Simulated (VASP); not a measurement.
# MnI2 (P-3m1) in VASP: single point with LDA

Aim: the single point of MnI2 with LDA.

Program: VASP 6.6.1. These are calculated values, not measurements. Logs are shortened: lines on timing, memory, paths and dates and some standing lists are left out, and cuts for length are marked.

### Step 1. The cell of the first run

The structure is trigonal, space group P-3m1 (No. 164). Conventional cell: a = 3.999 Å, b = 3.999 Å, c = 6.612 Å, α = 90.00°, β = 90.00°, γ = 120.00°. Within 3.7 Å of Mn (site symmetry -3m) lie 6 I at 2.82 Å. I (site symmetry 3m) has 3 Mn at 2.82 Å within 3.7 Å.

### Step 2. Single point, LDA, collinear spin, ferromagnetic start

File INCAR:

```
PREC = Accurate ; ENCUT = 500
EDIFF = 1E-6 ; ISMEAR = 0
SIGMA = 0.02 ; LREAL = False
LASPH = True ; NELM = 200
ALGO = Normal ; ISIF = 2
LWAVE = False ; LCHARG = False
ISPIN = 2 ; MAGMOM = 4.87 0.12 0.12
LORBIT = 11 ; LMAXMIX = 4
GGA = CA ; NBANDS = 24
GGA_COMPAT = False
```

File KPOINTS:

```
Automatic mesh
0
Gamma
  9 9 4
```

File POSCAR:

```
MnI2
1.0
    3.9993070494      0.0000000000      0.0000000000
   -1.9996535247      3.4635015024      0.0000000000
    0.0000000000      0.0000000000      6.6123134527
Mn I
1 2
Direct
    0.0000000000      0.0000000000      0.0000000000
    0.3333333333      0.6666666667      0.2454601016
    0.6666666667      0.3333333333      0.7545398984
```

Potentials or basis: VASP PAW LDA potentials, release 64 (Mn_pv, I).

Run with:

```sh
> cat potpaw_LDA.64/Mn_pv/POTCAR potpaw_LDA.64/I/POTCAR > POTCAR
> mpirun -np 1 vasp_std > vasp.out
```

OUTCAR:

```text
PREC = Accurate
   ENCUT = 500
   EDIFF = 1E-6
   ISMEAR = 0
   LREAL = False
   LASPH = True
   NELM = 200
   ISIF = 2
   ISPIN = 2
   LORBIT = 11
   GGA = CA

 ion  position               nearest neighbor table
   1  0.000  0.000  0.000-   2 2.82   3 2.82   3 2.82   2 2.82   3 2.82   2 2.82
   2  0.333  0.667  0.245-   1 2.82   1 2.82   1 2.82
   3  0.667  0.333  0.755-   1 2.82   1 2.82   1 2.82

  LATTYP: Found a hexagonal cell.
 ALAT       =     3.9993070494
 C/A-ratio  =     1.6533647882

  Lattice vectors:

 A1 = (   3.9993070494,   0.0000000000,   0.0000000000)
 A2 = (  -1.9996535247,   3.4635015024,   0.0000000000)
 A3 = (   0.0000000000,   0.0000000000,   6.6123134527)

Analysis of symmetry for initial positions (statically):
=====================================================================
 Subroutine PRICEL returns:
 Original cell was already a primitive cell.

 Routine SETGRP: Setting up the symmetry group for a
 hexagonal supercell.

 Subroutine GETGRP returns: Found 12 space group operations
 (whereof 12 operations were pure point group operations)
 out of a pool of 24 trial point group operations.

The static configuration has the point symmetry D_3d.

Analysis of symmetry for dynamics (positions and initial velocities):
=====================================================================
 Subroutine PRICEL returns:
 Original cell was already a primitive cell.

 Routine SETGRP: Setting up the symmetry group for a
 hexagonal supercell.

 Subroutine GETGRP returns: Found 12 space group operations
 (whereof 12 operations were pure point group operations)
 out of a pool of 24 trial point group operations.

The dynamic configuration has the point symmetry D_3d.

Analysis of structural, dynamic, and magnetic symmetry:
=====================================================================
 Subroutine PRICEL returns:
 Original cell was already a primitive cell.

 Routine SETGRP: Setting up the symmetry group for a
 hexagonal supercell.

 Subroutine GETGRP returns: Found 12 space group operations
 (whereof 12 operations were pure point group operations)
 out of a pool of 24 trial point group operations.

The overall configuration has the point symmetry D_3d.

 Subroutine INISYM returns: Found 12 space group operations
 (whereof 12 operations are pure point group operations),
 and found     1 'primitive' translations

----------------------------------------------------------------------------------------

                                     Primitive cell

  volume of cell :      91.5912

  direct lattice vectors                    reciprocal lattice vectors
     3.999307049  0.000000000  0.000000000     0.250043317  0.144362576  0.000000000
    -1.999653525  3.463501502  0.000000000     0.000000000  0.288725153  0.000000000
     0.000000000  0.000000000  6.612313453     0.000000000  0.000000000  0.151233000

  length of vectors
     3.999307049  3.999307049  6.612313453     0.288725153  0.288725153  0.151233000

  position of ions in fractional coordinates (direct lattice)
     0.000000000  0.000000000  0.000000000
     0.333333333  0.666666667  0.245460102
     0.666666667  0.333333333  0.754539898

  ion indices of the primitive-cell ions
   primitive index   ion index
                 1           1
                 2           2
                 3           3

----------------------------------------------------------------------------------------

 KPOINTS: Automatic mesh

Automatic generation of k-mesh.
 Grid dimensions read from file:
 generate k-points for:    9    9    4

 Generating k-lattice:

  Cartesian coordinates                     Fractional coordinates (reciprocal lattice)
     0.027782591  0.016040286  0.000000000     0.111111111  0.000000000  0.000000000
     0.000000000  0.032080573  0.000000000     0.000000000  0.111111111  0.000000000
     0.000000000  0.000000000  0.037808250     0.000000000  0.000000000  0.250000000

  Length of vectors
     0.032080573  0.032080573  0.037808250

  Shift w.r.t. Gamma in fractional coordinates (k-lattice)
     0.000000000  0.000000000  0.000000000

 Subroutine IBZKPT returns following result:
 ===========================================

 Found     43 irreducible k-points:

 Following reciprocal coordinates:
            Coordinates               Weight
  0.000000  0.000000  0.000000      1.000000
  0.111111  0.000000  0.000000      6.000000
  0.222222  0.000000  0.000000      6.000000
  0.333333  0.000000  0.000000      6.000000
  0.444444  0.000000  0.000000      6.000000
  0.111111  0.111111  0.000000      6.000000
[... 16 lines left out ...]
  0.222222  0.111111  0.250000     12.000000
 -0.111111  0.333333  0.250000     12.000000
 [... further k-points ...]
   k-points           NKPTS =     43   k-points in BZ     NKDIM =     43   number of bands    NBANDS=     24
   number of dos      NEDOS =    301   number of ions     NIONS =      3
   total plane-waves  NPLWV =  43200
   dimension x,y,z NGX =    30 NGY =   30 NGZ =   48
   dimension x,y,z NGXF=    60 NGYF=   60 NGZF=   96
   ions per type =               1   2
   NGX,Y,Z   is equivalent  to a cutoff of  12.47, 12.47, 12.07 a.u.
   NGXF,Y,Z  is equivalent  to a cutoff of  24.94, 24.94, 24.14 a.u.
 SYSTEM =  unknown system
   PREC   = accura    normal or accurate (medium, high low for compatibility)
   ISTART =      0    job   : 0-new  1-cont  2-samecut
   ICHARG =      2    charge: 1-file 2-atom 10-const
   ISPIN  =      2    spin polarized calculation?
   LNONCOLLINEAR =      F non collinear calculations
   LSORBIT =      F    spin-orbit coupling
   LASPH  =      T    aspherical Exc in radial PAW
   ENCUT  =  500.0 eV  36.75 Ry    6.06 a.u.   7.29  7.29 12.06*2*pi/ulx,y,z
   NELM   =    200;   NELMIN=  2; NELMDL= -5     # of ELM steps
   EDIFF  = 0.1E-05   stopping-criterion for ELM
   LREAL  =      F    real-space projection
   EDIFFG = 0.1E-04   stopping-criterion for IOM
   NSW    =      0    number of steps for IOM
   IBRION =     -1    ionic relax: 0-MD 1-quasi-New 2-CG
   NFREE  =      0    steps in history (QN), initial steepest desc. (CG)
   ISIF   =      2    stress and relaxation
   ISYM   =      2    0-nonsym 1-usesym 2-fastsym
   POTIM  = 0.5000    time-step for ionic-motion
   TEBEG  =    0.0;   TEEND  =   0.0 temperature during run
   PSTRESS=    0.0 pullay stress
   NELECT =      27.0000    total number of electrons
   NUPDOWN=      -1.0000    fix difference up-down
   EMIN   =  10.00;   EMAX   =-10.00  energy-range for DOS
   EFERMI =   0.00;   METHOD = LEGACY
   ISMEAR =     0;   SIGMA  =   0.02  broadening in eV -4-tet -1-fermi 0-gaus
   EFERMI_NEDOS =   21; number of points for ismear=-14 and -15
   IALGO  =     38    algorithm
   IMIX   =      4    mixing-type and parameters
     AMIX     =   0.40;   BMIX     =  1.00
     AMIX_MAG =   1.60;   BMIX_MAG =  1.00
  volume/ion in A,a.u.               =      30.53       206.03
  Fermi-wavevector in a.u.,A,eV,Ry     =   1.089544  2.058940 16.151569  1.187107
  Thomas-Fermi vector in A             =   2.225750
   LORBIT       =     11    0 simple, 1 ext, 2 COOP (PROOUT), +10 PAW based schemes
   GGA     = CA    functional components
   LHFCALC =     F    Hartree Fock is set to
   AEXX    =    0.0000 exact exchange contribution
   IVDW    =     0    specifies the selected vdW correction
   LEPSILON=     F    determine dielectric tensor
   LRPA    =     F    only Hartree local field effects (RPA)
 spin polarized calculation
 Gauss-broadening in eV      SIGMA  =   0.02
  energy-cutoff  :      500.00
  volume of cell :       91.59
 maximum number of plane-waves:      2364
 NGX is ok and might be reduce to    30

 number of electron      26.9999981 magnetization       5.0000320

 Free energy of the ion-electron system (eV)
  ---------------------------------------------------
  ext. energy  EPLUGINS =         0.00000000
  ---------------------------------------------------
  free energy    TOTEN  =       -14.55584431 eV

  energy without entropy =      -14.55584431  energy(sigma->0) =      -14.55584431

 E-fermi :   5.0933     XC(G=0):  -9.4029

 val. band max:        4.8785427669   @ k =   0.0000   0.0000   0.5000
 cond. band min:       5.1941645786   @ k =   0.4444   0.0000   0.5000
 fundamental gap:      0.3156218117
 Fermi energy:         5.0932821434

 spin component 1

 k-point     1 :       0.0000    0.0000    0.0000
  band No.  band energies     occupation
      1     -44.9528      1.00000
      2     -44.9528      1.00000
      3     -44.9362      1.00000
      4      -9.0253      1.00000
      5      -8.0706      1.00000
      6      -0.7322      1.00000
[... 16 lines left out ...]
     23      13.3822      0.00000
     24      14.2294      0.00000
[... 598 lines left out ...]
      2     -44.9532      1.00000
      3     -44.9360      1.00000
      4      -8.4438      1.00000
      5      -7.9616      1.00000
      6      -0.1034      1.00000
[... 16 lines left out ...]
     23      13.0401      0.00000
     24      13.2168      0.00000

 [... further k-points ...]

 spin component 2

 k-point     1 :       0.0000    0.0000    0.0000
  band No.  band energies     occupation
      1     -40.7796      1.00000
      2     -40.7796      1.00000
      3     -40.7607      1.00000
      4      -8.8383      1.00000
      5      -7.9205      1.00000
      6      -0.3241      1.00000
[... 16 lines left out ...]
     23      14.0564      0.00000
     24      14.7977      0.00000
[... 598 lines left out ...]
      2     -40.7802      1.00000
      3     -40.7604      1.00000
      4      -8.2713      1.00000
      5      -7.8056      1.00000
      6       0.3354      1.00000
[... 16 lines left out ...]
     23      13.4236      0.00000
     24      13.6811      0.00000

 [... further k-points ...]

------------------------ aborting loop because EDIFF is reached ----------------------------------------

  FORCE on cell =-STRESS in cart. coord.  units (eV):
  Direction    XX          YY          ZZ          XY          YZ          ZX
  --------------------------------------------------------------------------------------
  -------------------------------------------------------------------------------------
  Total       -0.0261114     -0.0261114     -0.0340977      0.0000000      0.0000000     -0.0000000
  in kB       -0.4567588     -0.4567588     -0.5964619      0.0000000      0.0000000     -0.0000000
  external PRESSURE =      -0.5033265 kB  Pullay stress =       0.0000000 kB

 VOLUME and BASIS-vectors are now :
 -----------------------------------------------------------------------------
  energy-cutoff  :      500.00
  volume of cell :       91.59
      direct lattice vectors                 reciprocal lattice vectors
     3.999307049  0.000000000  0.000000000     0.250043317  0.144362576  0.000000000
    -1.999653525  3.463501502  0.000000000     0.000000000  0.288725153  0.000000000
     0.000000000  0.000000000  6.612313453     0.000000000  0.000000000  0.151233000

 POSITION                                       TOTAL-FORCE (eV/Angst)
 -----------------------------------------------------------------------------------
      0.00000      0.00000      0.00000         0.000000      0.000000      0.000000
     -0.00000      2.30900      1.62306         0.000000      0.000000     -0.005410
      1.99965      1.15450      4.98925        -0.000000      0.000000      0.005410
 -----------------------------------------------------------------------------------
    total drift:                                0.000000     -0.000000     -0.000000

  FREE ENERGIE OF THE ION-ELECTRON SYSTEM (eV)
  ---------------------------------------------------
  free  energy   TOTEN  =       -14.5558443081 eV

  energy  without entropy=      -14.5558443081  energy(sigma->0) =      -14.55584431

 total charge

# of ion       s       p       d       tot
------------------------------------------
    1        0.230   6.171   4.966  11.368
    2        1.516   2.784   0.026   4.326
    3        1.516   2.784   0.026   4.326
--------------------------------------------------
tot          3.261  11.739   5.019  20.019

 magnetization (x)

# of ion       s       p       d       tot
------------------------------------------
    1        0.032   0.026   4.196   4.254
    2        0.010   0.115   0.008   0.133
    3        0.010   0.115   0.008   0.133
--------------------------------------------------
tot          0.052   0.256   4.213   4.521
```

Wall time 2.3 min (1 thread of Intel Xeon 8481C, shared host); peak memory 0.27 GiB.

Results:

```yaml
Free_energy: -14.5558 eV
Pressure: -0.1 GPa
Largest_force: 0.005 eV/Å
Band_gap_on_the_k_mesh: 0.32 eV (least direct gap 0.50 eV)
Net_moment: 5.00 μB per cell
Site_moments: Mn +4.25; I +0.13 μB
Valence_electrons_inside_the_program's_atomic_spheres: Mn 11.37; I 4.33
```

Forces in eV/Å, atoms in the order of the input:
```
Mn   0.000  0.000  0.000
I    0.000  0.000 -0.005
I    0.000  0.000  0.005
```

Levels at points of the mesh, in eV from the valence-band top:
Spin up:
| k point | band 13 | band 14 | band 15 | band 16 | band 17 | band 18 | band 19 | band 20 |
| --- | --- | --- | --- | --- | --- | --- | --- | --- |
| (0.00, 0.00, 0.00) | -1.25 | -1.20 | -0.17 | -0.17 | 2.78 | 3.57 | 5.83 | 5.83 |
| (0.00, 0.00, 0.50) | -1.39 | -1.39 | 0.00 | 0.00 | 3.77 | 4.20 | 5.61 | 5.61 |
Spin down:
| k point | band 7 | band 8 | band 9 | band 10 | band 11 | band 12 | band 13 | band 14 | band 15 | band 16 |
| --- | --- | --- | --- | --- | --- | --- | --- | --- | --- | --- |
| (0.00, 0.00, 0.00) | -2.36 | -2.36 | -1.05 | -1.05 | -1.03 | 0.65 | 0.65 | 0.75 | 1.96 | 1.96 |
| (0.00, 0.00, 0.50) | -2.96 | -2.29 | -2.29 | -1.20 | -1.20 | 0.64 | 0.64 | 0.84 | 2.11 | 2.11 |

Caveat: spin-orbit coupling is left out, which moves the levels of the heavy elements.
